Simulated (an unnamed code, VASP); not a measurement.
# One calculation of P, two programs

```
P
1.0
     4.33700    0.00000    0.00000
     0.00000    4.33700    0.00000
     0.00000    0.00000    4.37800
P
1
Direct
  0.00000 0.00000 0.00000
```

Change from the starting cell: strain +0.015 along x and y, +0.000 along z, atoms carried along.

Alike in both runs: task single point; functional r2SCAN; k mesh 12 × 12 × 12; occupations gaussian, width 0.15 eV; no spin polarisation.

|  | VASP | unnamed code |
| --- | --- | --- |
| version | VASP 6.6.1 | unnamed code |
| potentials or method | VASP PAW PBE potentials, release 64 (P) | scalar-relativistic, plane waves, PAW |
| plane-wave cutoff (eV) | 520 | 500 |
| valence electrons in the cell | 5 | 5 |

|  | VASP | unnamed code | unnamed code less VASP |
| --- | --- | --- | --- |
| gap on the k mesh at the Fermi level (eV) | none | none | - |
| pressure (GPa) | -3.7 | -3.7 | 0.00 |
| traceless stress, the component that is largest in VASP (GPa) | 0.10 | 0.10 | 0.000 |

VASP's potentials were made for PBE, not for r2SCAN. A gap of «none» marks a metal or a gap that the smearing closes. With one functional, cell and mesh, what is left measures potentials, basis and numerics.

Cost of the runs:

- unnamed code: 13 s of wall time on 1 thread of an Intel Xeon Platinum 8259CL (Skylake/Cascade Lake), started by `dft run input.yaml --threads 1 --pin off --max-ram 2560MiB --backend cpu --events-out ev --progress --plain --runs-dir out`.

Each run was timed once on a shared host, so it is rough. A run may also have computed things that aren't shown. The unnamed code was a development build.
